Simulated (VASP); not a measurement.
Write the native input for VASP 6.6.1 that does the following.

```yaml
Task: single point
Functional: LDA
Potentials_or_basis: VASP PAW LDA potentials, release 64 (Ni, O)
Cutoff: 520 eV
k_mesh: 8 × 8 × 8
Occupations: gaussian, width 0.05 eV
Spin: no spin polarisation
Hubbard_terms: Ni d U = 5.0 eV, J = 0.9 eV
Dipole_correction: no
LDAUTYPE: 1
Hund's_J: 0.9
Further_INCAR_settings: ALGO = Normal; EDIFF = 1e-06; NBANDS = 24
```

The structure of NiO lies in POSCAR:

```
NiO
1.0
    0.0000000000      2.0913095100      2.0913095100
    2.0913095100      0.0000000000      2.0913095100
    4.1826190200      4.1826190200      0.0000000000
Ni O
2 2
Direct
    0.0000000000      0.0000000000      0.0000000000
    0.0000000000      0.0000000000      0.5000000000
    0.5000000000      0.5000000000      0.2500000000
    0.5000000000      0.5000000000      0.7500000000
```

One way to write it, as run:

INCAR

```
SYSTEM = NiO
  PREC = Accurate
  ENCUT = 520
  EDIFF = 1E-6
  ISMEAR = 0
  SIGMA = 0.05
  LREAL = .False.
  LASPH = .True.
  NELM = 150
  ALGO = Normal
  ISIF = 2
  LWAVE = .False.
  LCHARG = .True.
  LMAXMIX = 4
  LDAU = .True.
  LDAUTYPE = 1
  LDAUL = 2 -1
  LDAUU = 5 0
  LDAUJ = 0.9 0
  LDAUPRINT = 1
  LELF = .True.
  LVHAR = .True.
  NBANDS = 24
```

KPOINTS

```
regular mesh
0
Gamma
  8 8 8
  0 0 0
```

Potentials or basis: VASP PAW LDA potentials, release 64 (Ni, O).

Launch:

```sh
$ cat potpaw_LDA.64/Ni/POTCAR potpaw_LDA.64/O/POTCAR > POTCAR
$ mpirun -np 1 vasp_std > vasp.out
```

It gave:

```
Pressure               : -26.9 GPa
Band gap on the k mesh : zero (band 16 reaches 7.25 eV, above the bottom of band 17 at 6.76 eV)
```

Caveat: the run has no spin polarisation; U without spin polarisation on a metal has little footing.

It took 37 s on 1 thread of AMD EPYC 9R45 96-Core Processor (Zen 5), on a shared host, peak memory 0.15 GiB.
